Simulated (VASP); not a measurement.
A run of VASP 6.6.1 is set up as follows.

The input POSCAR:

```
SnO2
1.0
    4.7602164758      0.0000000000      0.0000000000
    0.0000000000      4.7602164758      0.0000000000
    0.0000000000      0.0000000000      3.3285877026
Sn O
2 4
Direct
    0.0000000000      0.0000000000      0.0000000000
    0.5000000000      0.5000000000      0.5000000000
    0.3058934984      0.3058934984      0.0000000000
    0.1941065016      0.8058934984      0.5000000000
    0.6941065016      0.6941065016      0.0000000000
    0.8058934984      0.1941065016      0.5000000000
```

The input INCAR.step1:

```
SYSTEM = SnO2
  ALGO = Normal
  EDIFF = 1E-4
  ENCUT = 520
  GGA = PE
  ISMEAR = 0
  LASPH = .TRUE.
  LCHARG = .FALSE.
  LREAL = .FALSE.
  LWAVE = .TRUE.
  NBANDS = 35
  NELM = 60
  PREC = Accurate
  SIGMA = 0.05
```

File INCAR.step2:

```
SYSTEM = SnO2
  ALGO = Normal
  EDIFF = 1E-6
  ENCUT = 520
  ISIF = 2
  ISMEAR = 0
  ISTART = 1
  LASPH = .TRUE.
  LCHARG = .TRUE.
  LELF = .TRUE.
  LMIXTAU = .TRUE.
  LREAL = .FALSE.
  LVHAR = .TRUE.
  LWAVE = .FALSE.
  METAGGA = R2SCAN
  NBANDS = 35
  NELM = 60
  PREC = Accurate
  SIGMA = 0.05
```

The input KPOINTS:

```
k-points
0
G
  6 6 8
  0 0 0
```

Potentials or basis: VASP PAW PBE potentials, release 64 (Sn_d, O).

Command:

```bash
$ cat potpaw_PBE.64/Sn_d/POTCAR potpaw_PBE.64/O/POTCAR > POTCAR
$ cp INCAR.step1 INCAR
$ mpirun -np 1 vasp_std > vasp.out
$ cp INCAR.step2 INCAR
$ mpirun -np 1 vasp_std > vasp.out
```

(1) Estimate the pressure.

(2) Predict the largest force.

Results:

(1) -8.0 GPa.

(2) 0.171 eV/Å.

Caveat: the cell differs from its parent crystal (strain +0.000 along x and y, +0.040 along z); the stress differs along the axes, from -14 to -5 GPa; the PAW data sets were made with another functional, which shifts forces and pressure a little.

Run time: the r2SCAN single point behind this (6 atoms in its input) took 6.2 min on one MPI rank of Intel Xeon 6975P-C (Granite Rapids). The host was shared with other jobs.
